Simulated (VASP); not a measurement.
A run of VASP 6.6.1 is set up as follows.

Contents of POSCAR:

```
P
1.0
   -1.3843199157      1.3843199157      1.3843199157
    1.3843199157     -1.3843199157      1.3843199157
    1.3843199157      1.3843199157     -1.3843199157
P
1
Direct
    0.0000000000      0.0000000000      0.0000000000
```

Contents of INCAR.step1:

```
SYSTEM = P
ALGO = Normal
EDIFF = 1E-5
ENCUT = 550
GGA = PE
GGA_COMPAT = .FALSE.
ISMEAR = 0
LASPH = .TRUE.
LCHARG = .FALSE.
LREAL = .FALSE.
LWAVE = .TRUE.
NBANDS = 8
NELM = 120
PREC = Accurate
SIGMA = 0.1
```

Contents of INCAR.step2:

```
SYSTEM = P
ALGO = Normal
BPARAM = 11.95
CPARAM = 0.0093
EDIFF = 1E-6
ENCUT = 550
GGA_COMPAT = .FALSE.
ISIF = 2
ISMEAR = 0
ISTART = 1
IVDW_NL = 2
LASPH = .TRUE.
LCHARG = .TRUE.
LELF = .TRUE.
LMIXTAU = .TRUE.
LREAL = .FALSE.
LUSE_VDW = .TRUE.
LVHAR = .TRUE.
LWAVE = .FALSE.
METAGGA = R2SCAN
NBANDS = 8
NELM = 120
PREC = Accurate
SIGMA = 0.1
```

Contents of KPOINTS:

```
k-points
0
G
  24 24 24
  0 0 0
```

Potentials or basis: VASP PAW PBE potentials, release 64 (P).

The run is started by

```console
$ cat potpaw_PBE.64/P/POTCAR > POTCAR
$ cp INCAR.step1 INCAR
$ mpirun -np 1 vasp_std > vasp.out
$ cp INCAR.step2 INCAR
$ mpirun -np 1 vasp_std > vasp.out
```

Q: Predict the pressure.

A: 47.3 GPa.

Q: Estimate the band gap on the k mesh.

A: Zero (an odd number of electrons rules out a gap without spin polarisation).

Caveat: the cell stands under pressure; the PAW data sets were made with another functional, which shifts forces and pressure a little; an odd number of electrons without spin polarisation forces a metal; a magnetic or distorted state may lie lower.

Run time: the VASP run behind this took 1.8 min of wall time on one MPI rank of Intel Xeon 8481C. The host was shared, so the time is rough.
